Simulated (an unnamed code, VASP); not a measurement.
One calculation of SiC, two programs

```
Si C
1.0
     2.39842   -1.39179    0.00000
     2.39842    1.39179    0.00000
    -0.29287    0.00000    4.19553
Si C
1 1
Direct
  0.83382 0.83382 0.50009
  0.16618 0.16618 0.49990
```

Alike in both runs: task relaxation of cell and atoms; functional PBE; k mesh 8 × 8 × 4; occupations gaussian, width 0.1 eV; no spin polarisation.

```csv
,VASP,unnamed code
version,VASP 6.6.1,unnamed code
potentials or method,"VASP PAW PBE potentials, release 64 (Si, C), cutoff 600 eV","scalar-relativistic, plane waves, PAW"
valence electrons in the cell,8,8
```

|  | VASP | unnamed code | unnamed code less VASP |
| --- | --- | --- | --- |
| gap on the k mesh at the Fermi level, each at its own relaxed structure (eV) | 2.16 | 1.76 | -0.401 |
| relaxed volume (Å³/atom) | 19.44 | 15.02 | -4.420 |
| relaxed cell length with the largest relative difference (Å) | 4.737 | 4.027 | -0.7096 |

One of these differences is far larger than is usual between the two programs; its cause wasn't traced.

Noted on VASP's run: the volume moved by over 15 %.

Cost of the runs:

- unnamed code: 40 s of wall time on 1 thread of an Arm Neoverse V2, started by `dft run input.yaml --threads 1 --pin off --max-ram 2560MiB --backend cpu --events-out ev --progress --plain --runs-dir out`.

Each time is that of a single run on a shared host, so it is rough. The unnamed code's time covers its whole relaxation, of 16 steps. The unnamed code was a development build.
